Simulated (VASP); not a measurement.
# GaAs in VASP: further runs

GaAs is run at these levels: LDA; tasks: single point.

Program: VASP 6.6.1. These are calculated values, not measurements. Logs are shortened: lines on timing, memory, paths and dates and some standing lists are left out, and cuts for length are marked.

## 1. The cell of the first run

The cell holds a slab with vacuum, 2 atoms: a = 3.706 Å, b = 3.706 Å, c = 28.000 Å, α = 90.00°, β = 90.00°, γ = 120.00°.

## 2. Single point, LDA

INCAR

```
SYSTEM = GaAs
  ALGO = Normal
  DIPOL = 0.5 0.5 0.500
  EDIFF = 1E-6
  ENCUT = 400
  GGA = CA
  GGA_COMPAT = .FALSE.
  IDIPOL = 3
  ISIF = 2
  ISMEAR = 0
  LASPH = .TRUE.
  LCHARG = .FALSE.
  LDIPOL = .TRUE.
  LREAL = .FALSE.
  LWAVE = .FALSE.
  NBANDS = 16
  NELM = 120
  NELMDL = -8
  PREC = Accurate
  SIGMA = 0.02
```

KPOINTS

```
k-points
0
G
  12 12 1
  0 0 0
```

POSCAR

```
GaAs
1.0
    3.7060000000      0.0000000000      0.0000000000
   -1.8530000000      3.2094901464      0.0000000000
    0.0000000000      0.0000000000     28.0000000000
Ga As
1 1
Direct
    0.3333333333      0.6666666667      0.5101964286
    0.6666666667      0.3333333333      0.4898035714
```

Potentials or basis: VASP PAW LDA potentials, release 64 (Ga_d, As).

The run is started by

```sh
$ cat potpaw_LDA.64/Ga_d/POTCAR potpaw_LDA.64/As/POTCAR > POTCAR
$ mpirun -np 1 vasp_std > vasp.out
```

OUTCAR:

```text
SYSTEM = GaAs
   EDIFF = 1E-6
   ENCUT = 400
   GGA = CA
   ISIF = 2
   ISMEAR = 0
   LASPH = .TRUE.
   LREAL = .FALSE.
   NELM = 120
   NELMDL = -8
   PREC = Accurate

 ion  position               nearest neighbor table
   1  0.333  0.667  0.510-   2 2.21   2 2.21   2 2.21
   2  0.667  0.333  0.490-   1 2.21   1 2.21   1 2.21

  LATTYP: Found a hexagonal cell.
 ALAT       =     3.7060000000
 C/A-ratio  =     7.5553157043

  Lattice vectors:

 A1 = (   3.7060000000,   0.0000000000,   0.0000000000)
 A2 = (  -1.8530000000,   3.2094901464,   0.0000000000)
 A3 = (   0.0000000000,   0.0000000000,  28.0000000000)

Analysis of symmetry for initial positions (statically):
=====================================================================
 Subroutine PRICEL returns:
 Original cell was already a primitive cell.

 Routine SETGRP: Setting up the symmetry group for a
 hexagonal supercell.

 Subroutine GETGRP returns: Found  6 space group operations
 (whereof  6 operations were pure point group operations)
 out of a pool of 24 trial point group operations.

The static configuration has the point symmetry C_3v.

Analysis of symmetry for dynamics (positions and initial velocities):
=====================================================================
 Subroutine PRICEL returns:
 Original cell was already a primitive cell.

 Routine SETGRP: Setting up the symmetry group for a
 hexagonal supercell.

 Subroutine GETGRP returns: Found  6 space group operations
 (whereof  6 operations were pure point group operations)
 out of a pool of 24 trial point group operations.

The dynamic configuration has the point symmetry C_3v.

 Subroutine INISYM returns: Found  6 space group operations
 (whereof  6 operations are pure point group operations),
 and found     1 'primitive' translations

----------------------------------------------------------------------------------------

                                     Primitive cell

  volume of cell :     333.0424

  direct lattice vectors                    reciprocal lattice vectors
     3.706000000  0.000000000  0.000000000     0.269832704  0.155787984  0.000000000
    -1.853000000  3.209490146  0.000000000     0.000000000  0.311575968  0.000000000
     0.000000000  0.000000000 28.000000000     0.000000000  0.000000000  0.035714286

  length of vectors
     3.706000000  3.706000000 28.000000000     0.311575968  0.311575968  0.035714286

  position of ions in fractional coordinates (direct lattice)
[... 78 lines left out ...]
   NFREE  =      0    steps in history (QN), initial steepest desc. (CG)
   ISIF   =      2    stress and relaxation
   ISYM   =      2    0-nonsym 1-usesym 2-fastsym
   POTIM  = 0.5000    time-step for ionic-motion
   TEBEG  =    0.0;   TEEND  =   0.0 temperature during run
   PSTRESS=    0.0 pullay stress
   NELECT =      18.0000    total number of electrons
   NUPDOWN=      -1.0000    fix difference up-down
   EMIN   =  10.00;   EMAX   =-10.00  energy-range for DOS
   EFERMI =   0.00;   METHOD = LEGACY
   ISMEAR =     0;   SIGMA  =   0.02  broadening in eV -4-tet -1-fermi 0-gaus
   EFERMI_NEDOS =   21; number of points for ismear=-14 and -15
   IALGO  =     38    algorithm
   IMIX   =      4    mixing-type and parameters
     AMIX     =   0.40;   BMIX     =  1.00
     AMIX_MAG =   1.60;   BMIX_MAG =  1.00
  volume/ion in A,a.u.               =     166.52      1123.74
  Fermi-wavevector in a.u.,A,eV,Ry     =   0.618965  1.169674  5.212626  0.383117
  Thomas-Fermi vector in A             =   1.677594
   LORBIT       =      0    0 simple, 1 ext, 2 COOP (PROOUT), +10 PAW based schemes
   GGA     = CA    functional components
   LHFCALC =     F    Hartree Fock is set to
   AEXX    =    0.0000 exact exchange contribution
   IVDW    =     0    specifies the selected vdW correction
   LEPSILON=     F    determine dielectric tensor
   LRPA    =     F    only Hartree local field effects (RPA)
 non-spin polarized calculation
 Gauss-broadening in eV      SIGMA  =   0.02
  energy-cutoff  :      400.00
  volume of cell :      333.04
 maximum number of plane-waves:      6132
   NGX = 13   NGY = 13   NGZ = 91

 dipolmoment           0.000000      0.000000      0.000003 electrons x Angstroem

 number of electron      18.0000017 magnetization

 dipolmoment           0.000000      0.000000     -0.052977 electrons x Angstroem

 Free energy of the ion-electron system (eV)
  ---------------------------------------------------
  ext. energy  EPLUGINS =         0.00000000
  ---------------------------------------------------
  free energy    TOTEN  =        -8.20323179 eV

  energy without entropy =       -8.20323179  energy(sigma->0) =       -8.20323179

 E-fermi :  -3.7170     XC(G=0):  -1.7294

 val. band max:       -3.8262363441   @ k =   0.0000   0.0000   0.0000
 cond. band min:      -2.3244923547   @ k =   0.3333   0.3333   0.0000
 fundamental gap:      1.5017439894
 Fermi energy:        -3.7169590178

 k-point     1 :       0.0000    0.0000    0.0000
  band No.  band energies     occupation
      1     -18.9019      2.00000
      2     -18.7602      2.00000
      3     -18.7602      2.00000
      4     -18.6330      2.00000
      5     -18.6330      2.00000
      6     -16.2944      2.00000
[... 338 lines left out ...]
      3     -18.6996      2.00000
      4     -18.6479      2.00000
      5     -18.6256      2.00000
      6     -13.7841      2.00000
[... 8 lines left out ...]
     15       4.6773      0.00000
     16       5.5526      0.00000

------------------------ aborting loop because EDIFF is reached ----------------------------------------

 vacuum level on the upper side and lower side of the slab       (xc-potential included)        -0.401         0.388

  FORCE on cell =-STRESS in cart. coord.  units (eV):
  Direction    XX          YY          ZZ          XY          YZ          ZX
  --------------------------------------------------------------------------------------
  -------------------------------------------------------------------------------------
  Total        5.8292631      5.8292631      0.3138346      0.0000000      0.0000000     -0.0000000
  in kB       28.0430175     28.0430175      1.5097739      0.0000000      0.0000000     -0.0000000
  external PRESSURE =      19.1986030 kB  Pullay stress =       0.0000000 kB

 VOLUME and BASIS-vectors are now :
 -----------------------------------------------------------------------------
  energy-cutoff  :      400.00
  volume of cell :      333.04
      direct lattice vectors                 reciprocal lattice vectors
     3.706000000  0.000000000  0.000000000     0.269832704  0.155787984  0.000000000
    -1.853000000  3.209490146  0.000000000     0.000000000  0.311575968  0.000000000
     0.000000000  0.000000000 28.000000000     0.000000000  0.000000000  0.035714286

 POSITION                                       TOTAL-FORCE (eV/Angst)
 -----------------------------------------------------------------------------------
     -0.00000      2.13966     14.28550         0.000000     -0.000000      0.651067
      1.85300      1.06983     13.71450        -0.000000      0.000000     -0.651067
 -----------------------------------------------------------------------------------
    total drift:                               -0.000001      0.000001      0.000521

  FREE ENERGIE OF THE ION-ELECTRON SYSTEM (eV)
  ---------------------------------------------------
  free  energy   TOTEN  =        -8.2032317861 eV

  energy  without entropy=       -8.2032317861  energy(sigma->0) =       -8.20323179

 vacuum level on the upper side and lower side of the slab         0.728         1.535
```

stdout:

```text
POSCAR found type information on POSCAR GaAs
 POSCAR found :  2 types and       2 ions
 scaLAPACK will be used
 LDA part: xc-table for (Slater(with rela. corr.)+CA(PZ))
 , standard interpolation
 POSCAR, INCAR and KPOINTS ok, starting setup
 FFT: planning ... GRIDC
 FFT: planning ... GRID_SOFT
 FFT: planning ... GRID
 WAVECAR not read
 entering main loop
```

Run time: 1.7 min. Hardware: 1 thread of Intel Xeon (Emerald Rapids), shared host; peak memory 0.29 GiB.

What came out:

* Free energy: -8.2032 eV
* Largest force: 0.651 eV/Å
* Band gap on the k mesh: 1.50 eV (least direct gap 1.90 eV)

Forces on the atoms (eV/Å):
```
Ga   0.000  0.000  0.651
As   0.000  0.000 -0.651
```

## 3. Single point, LDA

This run uses another cell than the first one.

INCAR

```
SYSTEM = GaAs
PREC = Accurate
ENCUT = 400
EDIFF = 1E-6
ISMEAR = 0
SIGMA = 0.02
LREAL = .False.
LASPH = .True.
NELM = 120
ALGO = Normal
ISIF = 2
LWAVE = .False.
LCHARG = .False.
LDIPOL = .True.
IDIPOL = 3
DIPOL = 0.5 0.5 0.500
GGA = CA
NBANDS = 16
GGA_COMPAT = .False.
NELMDL = -8
```

KPOINTS

```
Automatic mesh
0
Gamma
  12 12 1
  0 0 0
```

POSCAR

```
GaAs
1.0
    3.7700000000      0.0000000000      0.0000000000
   -1.8850000000      3.2649157723      0.0000000000
    0.0000000000      0.0000000000     28.0000000000
Ga As
1 1
Direct
    0.3333333333      0.6666666667      0.5101964286
    0.6666666667      0.3333333333      0.4898035714
```

Potentials or basis: VASP PAW LDA potentials, release 64 (Ga_d, As).

The run is started by

```sh
$ cat potpaw_LDA.64/Ga_d/POTCAR potpaw_LDA.64/As/POTCAR > POTCAR
$ mpirun -np 1 vasp_std > vasp.out
```

It took 2 min on 1 thread of Intel Xeon 8481C, shared host; peak memory 0.32 GiB.

Results (log left out):

```yaml
Free_energy: -8.3732 eV
Largest_force: 0.394 eV/Å
Band_gap_on_the_k_mesh: 1.61 eV (least direct gap 1.87 eV)
```

Forces in eV/Å, atoms in the order of the input:
```
Ga   0.000  0.000  0.394
As   0.000  0.000 -0.394
```

Levels at points of the mesh, in eV from the valence-band top:
```tsv
k point	band 7	band 8	band 9	band 10	band 11	band 12
(0.00, 0.00, 0.00)	-3.11	0.00	0.00	2.11	3.28	4.79
(0.50, 0.00, 0.00)	-6.70	-1.84	-0.86	1.63	2.73	6.35
```

## 4. Single point, LDA

This run uses another cell than the first one.

INCAR

```
SYSTEM = GaAs
PREC = Accurate
ENCUT = 400
EDIFF = 1E-6
ISMEAR = 0
SIGMA = 0.02
LREAL = .FALSE.
LASPH = .TRUE.
NELM = 120
ALGO = Normal
ISIF = 2
LWAVE = .FALSE.
LCHARG = .FALSE.
LDIPOL = .TRUE.
IDIPOL = 3
DIPOL = 0.5 0.5 0.500
GGA = CA
NBANDS = 16
GGA_COMPAT = .FALSE.
NELMDL = -8
```

KPOINTS

```
regular mesh
0
G
  12 12 1
  0 0 0
```

POSCAR

```
GaAs
1.0
    3.7700000000      0.0000000000      0.0000000000
   -1.8850000000      3.2649157723      0.0000000000
    0.0000000000      0.0000000000     28.0000000000
Ga As
1 1
Direct
    0.3333333333      0.6666666667      0.5051071429
    0.6666666667      0.3333333333      0.4948928571
```

The run is started by

```sh
$ cat potpaw_LDA.64/Ga_d/POTCAR potpaw_LDA.64/As/POTCAR > POTCAR
$ mpirun -np 1 vasp_std > vasp.out
```

Run time: 97 s. Hardware: 1 thread of Intel Xeon 8481C, shared host; peak memory 0.32 GiB.

The run converged. Its results:

```yaml
Free_energy: -8.2067 eV
Largest_force: 0.602 eV/Å
Band_gap_on_the_k_mesh: 2.04 eV
```

Forces on the atoms (eV/Å):
```
Ga   0.000  0.000  0.602
As   0.000  0.000 -0.602
```

Levels at points of the mesh, in eV from the valence-band top:
```
           k point  band 5  band 6  band 7  band 8  band 9  band 10  band 11  band 12  band 13  band 14
(0.00, 0.00, 0.00)  -14.83  -12.29   -2.80   -0.32   -0.32     2.04     3.87     5.10     5.23     5.23
(0.50, 0.00, 0.00)  -14.83  -10.39   -6.99   -2.23   -0.56     2.10     2.48     6.97     7.46     8.22
```

## 5. The runs side by side

```tsv
cell	gap on the mesh (eV)	largest force (eV/Å)
a = 3.706, b = 3.706, c = 28.000 Å, angles 90.0, 90.0, 120.0°, 2 atoms, atomic positions A	1.50	0.65
a = 3.770, b = 3.770, c = 28.000 Å, angles 90.0, 90.0, 120.0°, 2 atoms, atomic positions A	1.61	0.39
a = 3.770, b = 3.770, c = 28.000 Å, angles 90.0, 90.0, 120.0°, 2 atoms, atomic positions B	2.04	0.60
```

Alike in all rows: task single point; level LDA; potentials or basis VASP PAW LDA potentials, release 64 (Ga_d, As); no spin polarisation; k mesh 12 × 12 × 1; cutoff (eV) 400; smearing gaussian 0.02 eV.

Total energies depend on the potentials used, so only differences within one code and one set of settings carry meaning.
